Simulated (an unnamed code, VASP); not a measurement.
**Two plane-wave programs on FePt**

```
Fe Pt
1.0
     2.72616    0.00000    0.00000
     0.00000    2.72616    0.00000
     0.00000    0.00000    3.76301
Fe Pt
1 1
Direct
  0.50000 0.50000 0.50000
  0.00000 0.00000 0.00000
```

Alike in both runs: task relaxation of cell and atoms; functional PBE; k mesh 20 × 20 × 14; occupations gaussian, width 0.1 eV; collinear spin.

```csv
,VASP,unnamed code
version,VASP 6.6.1,unnamed code
potentials or method,"VASP PAW PBE potentials, release 64 (Fe, Pt)","scalar-relativistic, plane waves, PAW"
plane-wave cutoff (eV),600,420
valence electrons in the cell,18,34
```

```tsv
	VASP	unnamed code	unnamed code less VASP
gap on the k mesh at the Fermi level, each at its own relaxed structure (eV)	none	none	-
net moment per atom (μB)	1.64	1.65	+0.005
size of the moment on the site where the two differ most (μB)	0.33	0.38	+0.057
relaxed volume (Å³/atom)	13.99	14.02	+0.028
relaxed length of the cell vector where the two differ most in proportion (Å)	2.727	2.729	+0.0022
```

Site moments also hang on the region over which each program counts them. A gap of «none» marks a metal or a gap that the smearing closes. VASP's potentials hold 18 valence electrons a cell and the unnamed code's 34, so a difference there can come from the potentials and not from the codes.

Spin-orbit coupling is off throughout.

How long it took:

- unnamed code: 108 s of wall time on 4 threads of an Intel Xeon at 2.5 GHz (Skylake/Cascade Lake), started by `dft run input.yaml --threads 4 --pin off --max-ram 8192MiB --backend cpu --events-out ev --progress --plain --runs-dir out`.

Each time is that of a single run on a shared host, so it is rough. The unnamed code's time covers its whole relaxation, of 4 steps. The unnamed code was a development build. These times show the scale of the cost.
